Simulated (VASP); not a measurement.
# Li2B3 (P6/mmm) in VASP: further runs, part 2 of 2

VASP 6.6.1.

## (3) Relaxation of cell and atoms, PBE

This run uses another cell than the first one, of 10.39 Å³/atom.

Input file INCAR:

```
SYSTEM = Li2B3
PREC = Accurate
ENCUT = 750
EDIFF = 1E-7
ISMEAR = 0
SIGMA = 0.2
LREAL = .FALSE.
LASPH = .TRUE.
NELM = 120
ALGO = Normal
ISIF = 3
LWAVE = .FALSE.
LCHARG = .FALSE.
GGA = PE
IBRION = 2
NSW = 36
EDIFFG = -0.08
GGA_COMPAT = .FALSE.
NELMIN = 4
```

Input file KPOINTS:

```
Automatic mesh
0
G
  5 5 4
  0 0 0
```

Input file POSCAR:

```
Li2B3
1.0
    3.6317172400      0.0000000000      0.0000000000
   -1.8158586200      3.1451593900      0.0000000000
    0.0000000000      0.0000000000      4.5460492500
Li B
2 3
Direct
    0.0000000000      0.0000000000      0.5000000000
    0.0000000000      0.0000000000      0.0000000000
    0.5000000000      0.0000000000      0.0000000000
    0.0000000000      0.5000000000      0.0000000000
    0.5000000000      0.5000000000      0.0000000000
```

Potentials or basis: VASP PAW PBE potentials, release 64 (Li_sv, B).

Run with:

```
cat potpaw_PBE.64/Li_sv/POTCAR potpaw_PBE.64/B/POTCAR > POTCAR
mpirun -np 1 vasp_std > vasp.out
```

OUTCAR:

```text
SYSTEM = Li2B3
   PREC = Accurate
   ENCUT = 750
   EDIFF = 1E-7
   ISMEAR = 0
   LREAL = .FALSE.
   LASPH = .TRUE.
   NELM = 120
   ISIF = 3
   GGA = PE
   IBRION = 2
   NSW = 36
   EDIFFG = -0.08
   NELMIN = 4

 ion  position               nearest neighbor table
   1  0.000  0.000  0.500-   2 2.27   2 2.27
   2  0.000  0.000  0.000-   3 1.82   3 1.82   5 1.82   4 1.82   4 1.82   5 1.82   1 2.27   1 2.27

   3  0.500  0.000  0.000-   2 1.82   2 1.82   5 1.82   5 1.82   4 1.82   4 1.82
   4  0.000  0.500  0.000-   5 1.82   5 1.82   2 1.82   2 1.82   3 1.82   3 1.82
   5  0.500  0.500  0.000-   4 1.82   4 1.82   2 1.82   3 1.82   3 1.82   2 1.82

  LATTYP: Found a hexagonal cell.
 ALAT       =     3.6317172400
 C/A-ratio  =     1.2517629952

  Lattice vectors:

[... 183 lines left out ...]
  Total        2.3102767      2.3102767     -0.6293113      0.0000000     -0.0000000     -0.0000000
  in kB       71.2829662     71.2829662    -19.4172305      0.0000000     -0.0000000     -0.0000000
  external PRESSURE =      41.0495673 kB  Pullay stress =       0.0000000 kB
[... 65 lines left out ...]
--------------------------------------- Ionic step        3  -------------------------------------------

 number of electron      15.0000011 magnetization

 Free energy of the ion-electron system (eV)
  ---------------------------------------------------
  ext. energy  EPLUGINS =         0.00000000
  ---------------------------------------------------
  free energy    TOTEN  =       -21.25807721 eV

  energy without entropy =      -21.25132255  energy(sigma->0) =      -21.25469988

 E-fermi :   3.8417     XC(G=0):  -9.1354

 val. band max:        3.5146978042   @ k =   0.4000   0.0000   0.0000
 cond. band min:       3.8989560388   @ k =   0.2000   0.2000   0.5000
 fundamental gap:      0.3842582346
 Fermi energy:         3.8416742566

 k-point     1 :       0.0000    0.0000    0.0000
  band No.  band energies     occupation
      1     -44.0537      2.00000
      2     -41.2236      2.00000
      3      -8.6682      2.00000
      4      -2.7279      2.00000
      5      -1.4856      2.00000
      6      -0.2144      2.00000
      7      -0.2144      2.00000
      8       4.2009      0.01109
      9       4.7799      0.00000
     10       4.7799      0.00000
     11       9.0966      0.00000
[... 226 lines left out ...]
  FREE ENERGIE OF THE ION-ELECTRON SYSTEM (eV)
  ---------------------------------------------------
  free  energy   TOTEN  =       -21.2580772127 eV

  energy  without entropy=      -21.2513225455  energy(sigma->0) =      -21.25469988

 reached required accuracy - stopping structural energy minimisation
```

CONTCAR:

```text
Li2B3
   1.00000000000000
     3.6892973390921231    0.0000000000000000   -0.0000000000000000
    -1.8446486695460615    3.1950252186041648    0.0000000000000000
    -0.0000000000000000   -0.0000000000000000    4.5264158262365175
  Li              B
     2     3
Direct
     0.0000000000000000    0.0000000000000000    0.5000000000000000
     0.0000000000000000    0.0000000000000000    0.0000000000000000
     0.5000000000000000    1.0000000000000000    1.0000000000000000
     0.0000000000000000    0.5000000000000000    1.0000000000000000
     0.5000000000000000    0.5000000000000000    0.0000000000000000

  0.00000000E+00  0.00000000E+00  0.00000000E+00
  0.00000000E+00  0.00000000E+00  0.00000000E+00
  0.00000000E+00  0.00000000E+00  0.00000000E+00
  0.00000000E+00  0.00000000E+00  0.00000000E+00
  0.00000000E+00  0.00000000E+00  0.00000000E+00
```

Run time: 34 s. Hardware: 1 thread of Intel Xeon 8481C, shared host; peak memory 0.19 GiB.

What came out:

| Property | Result |
| --- | --- |
| Free energy | -21.2581 eV |
| Relaxed volume | 10.67 Å³/atom |
| Relaxed cell | a = 3.689 Å, b = 3.689 Å, c = 4.526 Å, α = 90.00°, β = 90.00°, γ = 120.00° |
| Space group after relaxing (to 0.1 Å) | P6/mmm (No. 191) |
| Energy gained by relaxing | 7.5 meV/atom |
| Ionic steps | 3 |
| Pressure after relaxing | -0.4 GPa |
| Band gap on the k mesh | zero (an odd number of electrons rules out a gap without spin polarisation) |

The path:
| step | energy change (eV) | largest force (eV/Å) | pressure (GPa) | volume (Å³) |
| --- | --- | --- | --- | --- |
| 1 | 0.0000 | 0.0000 | 4.10 | 51.93 |
| 2 | -0.0315 | 0.0000 | -2.09 | 53.94 |
| 3 | -0.0374 | 0.0000 | -0.43 | 53.35 |

Final structure:
```
Li B
1.0
     3.68930    0.00000    0.00000
    -1.84465    3.19503    0.00000
     0.00000    0.00000    4.52642
Li B
2 3
Direct
  0.00000 0.00000 0.50000
  0.00000 0.00000 0.00000
  0.50000 0.00000 0.00000
  0.00000 0.50000 0.00000
  0.50000 0.50000 0.00000
```

Levels at points of the mesh, in eV from the Fermi level:
```csv
k point,band 4,band 5,band 6,band 7,band 8,band 9,band 10,band 11
"(0.00, 0.00, 0.00)",-6.57,-5.33,-4.06,-4.06,0.36,0.94,0.94,5.25
"(0.00, 0.00, 0.50)",-6.55,-6.27,-3.99,-3.99,1.11,1.11,4.50,4.71
```

Caveat: the k points lie up to 0.39 Å⁻¹ apart in the final cell, too coarse for converged energies and pressures of a metal; an odd number of electrons without spin polarisation forces a metal; a magnetic or distorted state may lie lower.

## (4) Relaxation of cell and atoms, PBE

This run uses another cell than the first one, of 9.67 Å³/atom.

Input file INCAR:

```
SYSTEM = Li2B3
PREC = Accurate ; ENCUT = 750
EDIFF = 1E-7 ; ISMEAR = 0
SIGMA = 0.2 ; LREAL = .FALSE.
LASPH = .TRUE. ; NELM = 120
ALGO = Normal ; ISIF = 3
LWAVE = .FALSE. ; LCHARG = .FALSE.
GGA = PE ; IBRION = 2
NSW = 36 ; EDIFFG = -0.08
GGA_COMPAT = .FALSE. ; NELMIN = 4
```

Input file KPOINTS:

```
regular mesh
0
G
  6 6 3
  0 0 0
```

Input file POSCAR:

```
Li2B3
1.0
    3.2221626300      0.0000000000      0.0000000000
   -1.6110813100      2.7904746900      0.0000000000
    0.0000000000      0.0000000000      5.3757558400
Li B
2 3
Direct
    0.0000000000      0.0000000000      0.3082751100
    0.0000000000      0.0000000000      0.6917248900
    0.3333333300      0.6666666700      0.0000000000
    0.6666666700      0.3333333300      0.0000000000
    0.0000000000      0.0000000000      0.0000000000
```

Run with:

```
cat potpaw_PBE.64/Li_sv/POTCAR potpaw_PBE.64/B/POTCAR > POTCAR
mpirun -np 1 vasp_std > vasp.out
```

Wall time 1.8 min (1 thread of Intel Xeon 8481C, shared host); peak memory 0.19 GiB.

The run converged. Its results:

```
Free energy                           : -21.8420 eV
Relaxed volume                        : 11.42 Å³/atom
Relaxed cell                          : a = 3.064 Å, b = 3.064 Å, c = 7.025 Å, α = 90.00°, β = 90.00°, γ = 120.00°
Space group after relaxing (to 0.1 Å) : P6/mmm (No. 191)
Energy gained by relaxing             : 528.3 meV/atom
Ionic steps                           : 12
Pressure after relaxing               : 0.2 GPa
Band gap on the k mesh                : zero (an odd number of electrons rules out a gap without spin polarisation)
```

Stress tensor (GPa, compression positive):
```
0.16 0.00 0.00
0.00 0.16 0.00
0.00 0.00 0.41
```

Step by step:
```csv
step,energy change (eV),largest force (eV/Å),pressure (GPa),volume (Å³)
1,0.0000,3.6364,8.65,48.34
2,-2.3632,0.8279,3.89,51.12
3,-2.3808,0.9313,4.43,51.27
4,-2.3652,1.0977,5.76,51.55
5,-2.3785,1.0532,5.27,51.44
6,-2.5344,0.6738,1.69,54.25
7,-2.6044,0.3994,-1.81,57.85
8,-2.6052,0.3832,-2.10,58.20
9,-2.6286,0.1833,0.35,57.05
10,-2.6288,0.1641,0.60,56.93
11,-2.6383,0.0887,0.40,57.02
12,-2.6416,0.0003,0.24,57.11
```

Final structure:
```
Li B
1.0
     3.06377    0.00000    0.00000
    -1.53189    2.65330    0.00000
     0.00000    0.00000    7.02499
Li B
2 3
Direct
  0.00000 0.00000 0.31861
  0.00000 0.00000 0.68139
  0.33333 0.66667 0.00000
  0.66667 0.33333 0.00000
  0.00000 0.00000 0.00000
```

Levels at points of the mesh, in eV from the Fermi level:
```tsv
k point	band 4	band 5	band 6	band 7	band 8	band 9	band 10	band 11
(0.00, 0.00, 0.00)	-8.39	-3.45	-3.45	-3.43	-3.43	-3.00	2.59	2.75
(0.50, 0.00, 0.00)	-13.08	-8.51	-3.52	-3.43	0.03	0.07	2.56	4.13
```

Caveat: the k points lie up to 0.39 Å⁻¹ apart in the final cell, too coarse for converged energies and pressures of a metal; the volume moved by over 15 % at a fixed basis, so the end points are rough; an odd number of electrons without spin polarisation forces a metal; a magnetic or distorted state may lie lower.

## (5) Overview

```tsv
task	cell	k mesh	gap on the mesh (eV)	pressure (GPa)	relaxed volume (Å³/atom)
single point	a = 3.456, b = 3.456, c = 6.309 Å, angles 90.0, 90.0, 120.0°, 5 atoms, atomic positions A	6 × 6 × 3	none	0.5	-
relaxation of cell and atoms	relaxed from a = 3.632, b = 3.632, c = 4.546 Å, angles 90.0, 90.0, 120.0°, 5 atoms, atomic positions B	5 × 5 × 4	none	-0.4	10.67
relaxation of cell and atoms	relaxed from a = 3.222, b = 3.222, c = 5.376 Å, angles 90.0, 90.0, 120.0°, 5 atoms, atomic positions C	6 × 6 × 3	none	0.2	11.42
```

Alike in all rows: level PBE; potentials or basis VASP PAW PBE potentials, release 64 (Li_sv, B); no spin polarisation; cutoff (eV) 750; smearing gaussian 0.2 eV.

Caveats: some runs use coarse meshes; an odd number of electrons without spin polarisation forces a metal; a magnetic or distorted state may lie lower; the volume moved by over 15 % at a fixed basis, so the end points are rough (at least some runs).

Absolute energies hang on the potentials; compare differences alone.

The gap in the log of VASP goes by the Fermi energy; the results here count the filled bands.